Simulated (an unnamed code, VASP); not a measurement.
Given: the input of a run of the unnamed code on P.

Contents of input.yaml:

```yaml
crystal:
  lattice:
    - [1.6477431241, -5.4650377251, 0.0]
    - [1.6477431241, 5.4650377251, 0.0]
    - [0.0, 0.0, 4.54363559]
  atoms:
    - { symbol: P, position: [0.90414313, 0.09585687, 0.58881517] }
    - { symbol: P, position: [0.09585687, 0.90414313, 0.41118483] }
    - { symbol: P, position: [0.59585687, 0.40414313, 0.08881517] }
    - { symbol: P, position: [0.40414313, 0.59585687, 0.91118483] }
hamiltonian:
  xc: { exchange: pbe, correlation: none }
  pseudopotentials: { kind: paw }
kpoints:
  mp_grid: { grid: [8, 8, 6] }
scf:
  occupations: { method: fermi_dirac, width: 0.05 }
output:
  forces: true
  stress: true
relax:
  f_tol: 0.01
  max_steps: 40
  cell: { stress_tol: 0.05 }
```

Potentials or basis: unnamed-code PAW.

Run with:

```sh
$ dft run input.yaml --threads 2 --pin off --max-ram 5120MiB --backend cpu --events-out ev --progress --plain --runs-dir out
```

Translate it to VASP 6.6.1. Potentials there: VASP PAW PBE potentials, release 64 (P).

As run (the cutoff follows the program's own potentials):

INCAR

```
PREC = Accurate ; ENCUT = 600
EDIFF = 1E-7 ; ISMEAR = -1
SIGMA = 0.05 ; LREAL = False
LASPH = True ; NELM = 80
ALGO = Normal ; ISIF = 3
LWAVE = False ; LCHARG = False
GGA = PE ; ALDAC = 0.0
AGGAC = 0.0 ; IBRION = 2
NSW = 60 ; EDIFFG = -0.01
```

Contents of KPOINTS:

```
regular mesh
0
Gamma
  8 8 6
```

File POSCAR:

```
P
1.0
    1.6477431241     -5.4650377251      0.0000000000
    1.6477431241      5.4650377251      0.0000000000
    0.0000000000      0.0000000000      4.5436355900
P
4
Direct
    0.9041431300      0.0958568700      0.5888151700
    0.0958568700      0.9041431300      0.4111848300
    0.5958568700      0.4041431300      0.0888151700
    0.4041431300      0.5958568700      0.9111848300
```

Potentials or basis: VASP PAW PBE potentials, release 64 (P).

Command:

```console
$ cat potpaw_PBE.64/P/POTCAR > POTCAR
$ mpirun -np 1 vasp_std > vasp.out
```

Both were run:

|  | VASP | unnamed code | unnamed code less VASP |
| --- | --- | --- | --- |
| relaxed volume (Å³/atom) | 32.66 | 33.38 | +0.716 |
| relaxed length of the cell vector where the two differ most in proportion (Å) | 7.616 | 7.761 | +0.1447 |

VASP's potentials were made for PBE, not for PBE exchange alone.

Noted on VASP's run: the volume moved by over 15 %. Noted on the unnamed code's run: the volume moved by over 15 %; the plane-wave basis is chosen anew once the cell has moved, so the energies of steps on either side of that aren't comparable.

Time and hardware:

- unnamed code: 78 s of wall time on 2 threads of an AMD EPYC 7R43 (Zen 3), started by `dft run input.yaml --threads 2 --pin off --max-ram 5120MiB --backend cpu --events-out ev --progress --plain --runs-dir out`.

Each time is that of a single run on a shared host, so it is rough. The unnamed code's time covers its whole relaxation, of 20 steps. The unnamed code was a development build.
